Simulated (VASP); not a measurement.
Wanted: the native input for a VASP 6.6.1 run.

```yaml
Task: single point
Functional: PBE
Potentials_or_basis: VASP PAW PBE potentials, release 64 (K_sv, C)
Cutoff: 600 eV
k_mesh: 3 × 3 × 2
Occupations: gaussian, width 0.2 eV
Spin: no spin polarisation
Dipole_correction: no
Further_INCAR_settings: ALGO = Normal; EDIFF = 1e-06; NBANDS = 36
```

The structure of KC lies in POSCAR:

```
KC
1.0
    4.0879173107      0.0000000000      0.0000000000
    0.0000000000      4.0879173107      0.0000000000
    0.0000000000      0.0000000000      8.8895219931
K C
4 4
Direct
    0.0000000000      0.5000000000      0.7312656401
    0.5000000000      0.0000000000      0.7312656401
    0.5000000000      0.0000000000      0.2687343599
    0.0000000000      0.5000000000      0.2687343599
    0.2498140803      0.7498140803      0.0000000000
    0.7501859197      0.2501859197      0.0000000000
    0.2501859197      0.2498140803      0.0000000000
    0.7498140803      0.7501859197      0.0000000000
```

The cell was generated, and may not be a known phase.

The input as run:

INCAR

```
SYSTEM = KC
ALGO     = Normal         ! electronic algorithm
EDIFF    = 1E-6           ! SCF threshold, eV
ENCUT    = 600            ! plane-wave cutoff, eV
GGA      = PE             ! functional
GGA_COMPAT= .False.      
ISIF     = 2              ! what is computed and relaxed
ISMEAR   = 0              ! smearing method
LASPH    = .True.         ! aspherical terms in the spheres
LCHARG   = .False.        ! write CHGCAR
LREAL    = .False.        ! projectors in reciprocal space
LWAVE    = .False.        ! write WAVECAR
NBANDS   = 36             ! bands
NELM     = 120            ! most SCF steps
PREC     = Accurate       ! precision mode
SIGMA    = 0.2            ! smearing width, eV
```

KPOINTS

```
k-points
0
Gamma
  3 3 2
  0 0 0
```

Potentials or basis: VASP PAW PBE potentials, release 64 (K_sv, C).

The run is started by

```console
$ cat potpaw_PBE.64/K_sv/POTCAR potpaw_PBE.64/C/POTCAR > POTCAR
$ mpirun -np 1 vasp_std > vasp.out
```

Results of the run:

```yaml
Pressure: 0.7 GPa
Largest_force: 0.016 eV/Å
Band_gap_on_the_k_mesh: zero (bands 26 and 27 overlap by 0.13 eV)
```

Caveat: the k points lie up to 0.51 Å⁻¹ apart.

Wall time 73 s on 1 thread of Intel(R) Xeon(R) Processor (Emerald Rapids), with other jobs on the host, peak memory 0.29 GiB.
